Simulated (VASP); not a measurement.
Wanted: the native input for a VASP 6.6.1 run.

* Task: single point
* Functional: PBE
* Potentials or basis: VASP PAW PBE potentials, release 64 (Cd, Se)
* Cutoff: 500 eV
* k mesh: 8 × 8 × 6
* Occupations: gaussian, width 0.02 eV
* Spin: no spin polarisation
* Dipole correction: no
* Further INCAR settings: ALGO = Normal; EDIFF = 1e-06; NBANDS = 26

The structure of CdSe lies in POSCAR:

```
CdSe
1.0
    4.3815180488      0.0000000000      0.0000000000
    0.0000000000      4.3815180488      0.0000000000
    0.0000000000      0.0000000000      6.1964022516
Cd Se
2 2
Direct
    0.0000000000      0.0000000000      0.0000000000
    0.5000000000      0.5000000000      0.5000000000
    0.0000000000      0.5000000000      0.2500000000
    0.5000000000      1.0000000000      0.7500000000
```

These files were run (other wordings do the same):

INCAR

```
  PREC = Accurate
  ENCUT = 500
  EDIFF = 1E-6
  ISMEAR = 0
  SIGMA = 0.02
  LREAL = False
  LASPH = True
  NELM = 120
  ALGO = Normal
  ISIF = 2
  LWAVE = False
  LCHARG = False
  GGA = PE
  NBANDS = 26
  GGA_COMPAT = False
```

KPOINTS

```
regular mesh
0
Gamma
  8 8 6
```

Potentials or basis: VASP PAW PBE potentials, release 64 (Cd, Se).

Launch:

```sh
$ cat potpaw_PBE.64/Cd/POTCAR potpaw_PBE.64/Se/POTCAR > POTCAR
$ mpirun -np 1 vasp_std > vasp.out
```

It gave:

- Pressure: 0.2 GPa
- Band gap on the k mesh: 0.49 eV

Caveat: semilocal functionals underestimate gaps, and a narrow one can read as zero.

It took 110 s on 1 thread of Intel(R) Xeon(R) Processor (Emerald Rapids), on a shared host, peak memory 0.3 GiB.
